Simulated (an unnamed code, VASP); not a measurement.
**SnO: VASP beside the unnamed code**

```
Sn O
1.0
     3.82056   -0.00001    0.00000
     0.00001    3.89697    0.00000
     0.00000    0.00000   30.63492
Sn O
2 2
Direct
  0.75000 0.25000 0.46183
  0.25000 0.75000 0.53817
  0.25000 0.25000 0.50066
  0.75000 0.75000 0.49934
```

Change from the starting cell: strain along y +0.020, atoms relaxed.

Alike in both runs: functional PBE; dispersion D3(BJ); k mesh 6 × 6 × 1; occupations gaussian, width 0.02 eV; no spin polarisation.

The unnamed code relaxed the structure, and its values are those at the end. VASP's run is a single point on that final structure, the one shown.

```csv
,VASP,unnamed code
version,VASP 6.6.1,unnamed code
potentials or method,"VASP PAW PBE potentials, release 64 (Sn_d, O)","scalar-relativistic, plane waves, PAW"
plane-wave cutoff (eV),520,420
valence electrons in the cell,40,40
```

|  | VASP | unnamed code | unnamed code less VASP |
| --- | --- | --- | --- |
| gap on the k mesh at the Fermi level (eV) | 2.96 | 3.00 | +0.034 |
| least direct gap on the mesh (eV) | 3.00 | 3.03 | +0.032 |
| rms of the force components (eV/Å) | 0.034 | 0.001 | -0.0332 |

The unnamed code's warnings: stress scf threshold loose, structure snapped to symmetry, xc potential rough in thin density.

Cost of the runs:

|  | VASP | unnamed code |
| --- | --- | --- |
| wall time | not given | 19 s |
| run on | 1 core | 2 threads |
| processor | Intel Xeon Platinum 8488C (Sapphire Rapids) | Intel Xeon 6975P-C (Granite Rapids) |
| launch command | `mpirun -np 1 vasp_std > vasp.out` | `dft run input.yaml --threads 2 --pin off --max-ram 5120MiB --backend cpu --events-out ev --progress --plain --runs-dir out` |

Each time is that of a single run on a shared host, so it is rough. The unnamed code's time covers its whole relaxation, of 4 steps. The unnamed code was a development build.
